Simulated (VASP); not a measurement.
# MgF2 (P4_2/mnm) in VASP: single point with PBE-based screened hybrid with 10 % exact exchange

Aim: the single point of MgF2 with PBE-based screened hybrid with 10 % exact exchange.

All numbers are computed with VASP 6.6.1; they aren't measurements. Logs are shortened: lines on timing, memory, paths and dates and some standing lists are left out, and cuts for length are marked.

## (1) The cell of the first run

The structure is tetragonal, space group P4_2/mnm (No. 136). The conventional cell has a = 4.601 Å, b = 4.601 Å, c = 3.042 Å, α = 90.00°, β = 90.00°, γ = 90.00°. Within 2.6 Å of Mg (site symmetry mmm) lie 6 F at 1.97 to 1.99 Å. F (site symmetry m2m) has 3 Mg at 1.97 to 1.99 Å and 1 F at 2.57 Å within 2.6 Å.

## (2) Single point, PBE-based screened hybrid with 10 % exact exchange

Input file POSCAR:

```
MgF2
1.0
    4.6012175371      0.0000000000      0.0000000000
    0.0000000000      4.6012175371      0.0000000000
    0.0000000000      0.0000000000      3.0422834516
Mg F
2 4
Direct
    0.0000000000      0.0000000000      0.0000000000
    0.5000000000      0.5000000000      0.5000000000
    0.3024831210      0.3024831210      0.0000000000
    0.1975168790      0.8024831210      0.5000000000
    0.6975168790      0.6975168790      0.0000000000
    0.8024831210      0.1975168790      0.5000000000
```

Input file INCAR.step1:

```
SYSTEM = MgF2
PREC = Accurate ; ENCUT = 520
EDIFF = 1E-5 ; ISMEAR = 0
SIGMA = 0.05 ; LREAL = .False.
LASPH = .True. ; NELM = 120
ALGO = Normal ; ISIF = 2
LWAVE = .True. ; LCHARG = .False.
GGA = PE ; NBANDS = 25
GGA_COMPAT = .False.
```

Input file INCAR.step2:

```
SYSTEM = MgF2
PREC = Accurate ; ENCUT = 520
EDIFF = 1E-6 ; ISMEAR = 0
SIGMA = 0.05 ; LREAL = .False.
LASPH = .True. ; NELM = 120
ALGO = Normal ; ISIF = 2
LWAVE = .False. ; LCHARG = .False.
GGA = PE ; LHFCALC = .True.
AEXX = 0.1 ; HFSCREEN = 0.20787
PRECFOCK = Normal ; ISTART = 1
NBANDS = 25 ; GGA_COMPAT = .False.
```

Input file KPOINTS:

```
Automatic mesh
0
Gamma
  4 4 4
  0 0 0
```

Potentials or basis: VASP PAW PBE potentials, release 64 (Mg, F).

Command:

```bash
> cat potpaw_PBE.64/Mg/POTCAR potpaw_PBE.64/F/POTCAR > POTCAR
> cp INCAR.step1 INCAR
> mpirun -np 1 vasp_std > vasp.out
> cp INCAR.step2 INCAR
> mpirun -np 1 vasp_std > vasp.out
```

OUTCAR:

```text
SYSTEM = MgF2
   PREC = Accurate
   ENCUT = 520
   EDIFF = 1E-6
   ISMEAR = 0
   LREAL = .False.
   LASPH = .True.
   NELM = 120
   ISIF = 2
   GGA = PE
   LHFCALC = .True.
   AEXX = 0.1
   HFSCREEN = 0.20787
   PRECFOCK = Normal
   ISTART = 1

 ion  position               nearest neighbor table
   1  0.000  0.000  0.000-   3 1.97   5 1.97   4 1.99   6 1.99   4 1.99   6 1.99   2 3.59   2 3.59
                             2 3.59   2 3.59   2 3.59   2 3.59   2 3.59   2 3.59
   2  0.500  0.500  0.500-   4 1.97   6 1.97   5 1.99   3 1.99   3 1.99   5 1.99   1 3.59   1 3.59
                             1 3.59   1 3.59   1 3.59   1 3.59   1 3.59   1 3.59
   3  0.302  0.302  0.000-   1 1.97   2 1.99   2 1.99
   4  0.198  0.802  0.500-   2 1.97   1 1.99   1 1.99
   5  0.698  0.698  0.000-   1 1.97   2 1.99   2 1.99
   6  0.802  0.198  0.500-   2 1.97   1 1.99   1 1.99

  LATTYP: Found a simple tetragonal cell.
 ALAT       =     4.6012175371
 C/A-ratio  =     0.6611909624

  Lattice vectors:

 A1 = (   4.6012175371,   0.0000000000,   0.0000000000)
 A2 = (   0.0000000000,   4.6012175371,   0.0000000000)
 A3 = (   0.0000000000,   0.0000000000,   3.0422834516)

Analysis of symmetry for initial positions (statically):
=====================================================================
 Subroutine PRICEL returns:
 Original cell was already a primitive cell.

 Routine SETGRP: Setting up the symmetry group for a
 simple tetragonal supercell.

 Subroutine GETGRP returns: Found 16 space group operations
 (whereof  8 operations were pure point group operations)
 out of a pool of 16 trial point group operations.

The static configuration has the point symmetry D_2h.
 The point group associated with its full space group is D_4h.

Analysis of symmetry for dynamics (positions and initial velocities):
=====================================================================
 Subroutine PRICEL returns:
 Original cell was already a primitive cell.

 Routine SETGRP: Setting up the symmetry group for a
 simple tetragonal supercell.

 Subroutine GETGRP returns: Found 16 space group operations
 (whereof  8 operations were pure point group operations)
 out of a pool of 16 trial point group operations.

The dynamic configuration has the point symmetry D_2h.
 The point group associated with its full space group is D_4h.

 Subroutine INISYM returns: Found 16 space group operations
 (whereof  8 operations are pure point group operations),
 and found     1 'primitive' translations

----------------------------------------------------------------------------------------

                                     Primitive cell

  volume of cell :      64.4088

  direct lattice vectors                    reciprocal lattice vectors
     4.601217537  0.000000000  0.000000000     0.217333780  0.000000000  0.000000000
     0.000000000  4.601217537  0.000000000     0.000000000  0.217333780  0.000000000
     0.000000000  0.000000000  3.042283452     0.000000000  0.000000000  0.328700470

  length of vectors
     4.601217537  4.601217537  3.042283452     0.217333780  0.217333780  0.328700470

  position of ions in fractional coordinates (direct lattice)
     0.000000000  0.000000000  0.000000000
     0.500000000  0.500000000  0.500000000
     0.302483121  0.302483121  0.000000000
     0.197516879  0.802483121  0.500000000
     0.697516879  0.697516879  0.000000000
     0.802483121  0.197516879  0.500000000

  ion indices of the primitive-cell ions
   primitive index   ion index
                 1           1
                 2           2
                 3           3
                 4           4
                 5           5
                 6           6

----------------------------------------------------------------------------------------

 KPOINTS: Automatic mesh

Automatic generation of k-mesh.
 Grid dimensions read from file:
 generate k-points for:    4    4    4

 Generating k-lattice:

  Cartesian coordinates                     Fractional coordinates (reciprocal lattice)
     0.054333445  0.000000000  0.000000000     0.250000000  0.000000000  0.000000000
     0.000000000  0.054333445  0.000000000     0.000000000  0.250000000  0.000000000
     0.000000000  0.000000000  0.082175117     0.000000000  0.000000000  0.250000000

  Length of vectors
     0.054333445  0.054333445  0.082175117

  Shift w.r.t. Gamma in fractional coordinates (k-lattice)
     0.000000000  0.000000000  0.000000000

 Subroutine IBZKPT returns following result:
 ===========================================

 Found     18 irreducible k-points:

 Following reciprocal coordinates:
            Coordinates               Weight
  0.000000  0.000000  0.000000      1.000000
  0.250000  0.000000  0.000000      4.000000
  0.500000  0.000000  0.000000      2.000000
  0.250000  0.250000  0.000000      4.000000
  0.500000  0.250000  0.000000      4.000000
  0.500000  0.500000  0.000000      1.000000
[... 10 lines left out ...]
  0.500000  0.250000  0.500000      4.000000
  0.500000  0.500000  0.500000      1.000000
   k-points           NKPTS =     18   k-points in BZ     NKDIM =     64   number of bands    NBANDS=     25
   number of dos      NEDOS =    301   number of ions     NIONS =      6
   total plane-waves  NPLWV =  31104
   dimension x,y,z NGX =    36 NGY =   36 NGZ =   24
   dimension x,y,z NGXF=    72 NGYF=   72 NGZF=   48
   ions per type =               2   4
   NGX,Y,Z   is equivalent  to a cutoff of  13.01, 13.01, 13.11 a.u.
   NGXF,Y,Z  is equivalent  to a cutoff of  26.01, 26.01, 26.23 a.u.
 SYSTEM =  MgF2
   PREC   = accura    normal or accurate (medium, high low for compatibility)
   ISTART =      1    job   : 0-new  1-cont  2-samecut
   ICHARG =      0    charge: 1-file 2-atom 10-const
   ISPIN  =      1    spin polarized calculation?
   LNONCOLLINEAR =      F non collinear calculations
   LSORBIT =      F    spin-orbit coupling
   LASPH  =      T    aspherical Exc in radial PAW
   ENCUT  =  520.0 eV  38.22 Ry    6.18 a.u.   8.56  8.56  5.66*2*pi/ulx,y,z
   NELM   =    120;   NELMIN=  2; NELMDL=  0     # of ELM steps
   EDIFF  = 0.1E-05   stopping-criterion for ELM
   LREAL  =      F    real-space projection
   EDIFFG = 0.1E-04   stopping-criterion for IOM
   NSW    =      0    number of steps for IOM
   IBRION =     -1    ionic relax: 0-MD 1-quasi-New 2-CG
   NFREE  =      0    steps in history (QN), initial steepest desc. (CG)
   ISIF   =      2    stress and relaxation
   ISYM   =      3    0-nonsym 1-usesym 2-fastsym
   POTIM  = 0.5000    time-step for ionic-motion
   TEBEG  =    0.0;   TEEND  =   0.0 temperature during run
   PSTRESS=    0.0 pullay stress
   NELECT =      32.0000    total number of electrons
   NUPDOWN=      -1.0000    fix difference up-down
   EMIN   =  10.00;   EMAX   =-10.00  energy-range for DOS
   EFERMI =   0.00;   METHOD = LEGACY
   ISMEAR =     0;   SIGMA  =   0.05  broadening in eV -4-tet -1-fermi 0-gaus
   EFERMI_NEDOS =   21; number of points for ismear=-14 and -15
   IALGO  =     38    algorithm
   IMIX   =      1    mixing-type and parameters
     AMIX     =   0.40;   BMIX     =  1.00
     AMIX_MAG =   1.60;   BMIX_MAG =  1.00
  volume/ion in A,a.u.               =      10.73        72.44
  Fermi-wavevector in a.u.,A,eV,Ry     =   1.296611  2.450240 22.874121  1.681200
  Thomas-Fermi vector in A             =   2.428056
   LORBIT       =      0    0 simple, 1 ext, 2 COOP (PROOUT), +10 PAW based schemes
   GGA     = PE    functional components
   LHFCALC =     T    Hartree Fock is set to
   PRECFOCK=normal    Normal, Fast or Accurate (Low or Medium for compatibility)
   ENCUT4O =  -1.0   cutoff for four orbital integrals eV
   NKREDX  =     1    reduce k-point grid by
   NKREDY  =     1    reduce k-point grid by
   NKREDZ  =     1    reduce k-point grid by
   AEXX    =    0.1000 exact exchange contribution
   HFSCREEN=    0.2079 screening length (either q_TF or 0.3 A-1)
   HFSCREENC=   0.2079 screening length for correlation (either q_TF or 0.3 A-1)
   ENCUTFOCK=  -1.0 apply spherical cutoff to Coloumb kernel
   IVDW    =     0    specifies the selected vdW correction
   LEPSILON=     F    determine dielectric tensor
   LRPA    =     F    only Hartree local field effects (RPA)
 non-spin polarized calculation
 Gauss-broadening in eV      SIGMA  =   0.05
  energy-cutoff  :      520.00
  volume of cell :       64.41
 maximum number of plane-waves:      1752
 NGX is ok and might be reduce to    36

 number of electron      32.0000026 magnetization

 Free energy of the ion-electron system (eV)
  ---------------------------------------------------
  ext. energy  EPLUGINS =         0.00000000
  ---------------------------------------------------
  free energy    TOTEN  =       -34.18613446 eV

  energy without entropy =      -34.18613446  energy(sigma->0) =      -34.18613446

 E-fermi :  -1.5497     XC(G=0):  -9.0886

 val. band max:       -1.8291416554   @ k =   0.0000   0.0000   0.0000
 cond. band min:       6.2640276512   @ k =   0.0000   0.0000   0.0000
 fundamental gap:      8.0931693066
 Fermi energy:        -1.5497182980

 k-point     1 :       0.0000    0.0000    0.0000
  band No.  band energies     occupation
      1     -23.2517      2.00000
      2     -22.4147      2.00000
      3     -22.4147      2.00000
      4     -22.3133      2.00000
      5      -5.9987      2.00000
      6      -4.4253      2.00000
[... 17 lines left out ...]
     24      17.9705      0.00000
     25      17.9705      0.00000

 k-point     2 :       0.2500    0.0000    0.0000
  band No.  band energies     occupation
      1     -23.1492      2.00000
      2     -22.5864      2.00000
      3     -22.3864      2.00000
      4     -22.2860      2.00000
      5      -5.7679      2.00000
      6      -4.5543      2.00000
[... 17 lines left out ...]
     24      17.4368      0.00000
     25      17.9970      0.00000
[... 418 lines left out ...]
     24      14.9390      0.00000
     25      16.7201      0.00000

 k-point    18 :       0.5000    0.5000    0.5000
  band No.  band energies     occupation
      1     -22.5707      2.00000
      2     -22.5707      2.00000
      3     -22.3796      2.00000
      4     -22.3796      2.00000
      5      -5.6811      2.00000
      6      -5.6811      2.00000
[... 17 lines left out ...]
     24      14.4499      0.00000
     25      17.3244      0.00000

------------------------ aborting loop because EDIFF is reached ----------------------------------------

  FORCE on cell =-STRESS in cart. coord.  units (eV):
  Direction    XX          YY          ZZ          XY          YZ          ZX
  --------------------------------------------------------------------------------------
  -------------------------------------------------------------------------------------
  Total        1.5435591      1.5435591      1.4860825     -0.0000000      0.0000000      0.0000000
  in kB       38.3962336     38.3962336     36.9664962     -0.0000000      0.0000000      0.0000000
  external PRESSURE =      37.9196545 kB  Pullay stress =       0.0000000 kB

 VOLUME and BASIS-vectors are now :
 -----------------------------------------------------------------------------
  energy-cutoff  :      520.00
  volume of cell :       64.41
      direct lattice vectors                 reciprocal lattice vectors
     4.601217537  0.000000000  0.000000000     0.217333780  0.000000000  0.000000000
     0.000000000  4.601217537  0.000000000     0.000000000  0.217333780  0.000000000
     0.000000000  0.000000000  3.042283452     0.000000000  0.000000000  0.328700470

 POSITION                                       TOTAL-FORCE (eV/Angst)
 -----------------------------------------------------------------------------------
      0.00000      0.00000      0.00000        -0.000000      0.000000      0.000000
      2.30061      2.30061      1.52114        -0.000000      0.000000      0.000000
      1.39179      1.39179      0.00000         0.014469      0.014469      0.000000
      0.90882      3.69240      1.52114        -0.014469      0.014469      0.000000
      3.20943      3.20943      0.00000        -0.014469     -0.014469      0.000000
      3.69240      0.90882      1.52114         0.014469     -0.014469      0.000000
 -----------------------------------------------------------------------------------
    total drift:                                0.000557      0.000555     -0.000002

  FREE ENERGIE OF THE ION-ELECTRON SYSTEM (eV)
  ---------------------------------------------------
  free  energy   TOTEN  =       -34.1861344569 eV

  energy  without entropy=      -34.1861344569  energy(sigma->0) =      -34.18613446
```

It took 60 min on 1 thread of Oxide Virtual Turin-like, shared host; peak memory 0.27 GiB.

What came out:

- Free energy: -34.1861 eV
- Pressure: 3.8 GPa
- Largest force: 0.020 eV/Å
- Band gap on the k mesh: 8.09 eV

Forces in eV/Å, atoms in the order of the input:
```
Mg   0.000  0.000  0.000
Mg   0.000  0.000  0.000
F    0.014  0.014  0.000
F   -0.014  0.014  0.000
F   -0.014 -0.014  0.000
F    0.014 -0.014  0.000
```

Stress tensor (GPa, compression positive):
```
3.84 0.00 0.00
0.00 3.84 0.00
0.00 0.00 3.70
```

Caveat: the k points lie up to 0.52 Å⁻¹ apart; the PAW data sets were made with another functional, which shifts forces and pressure a little.
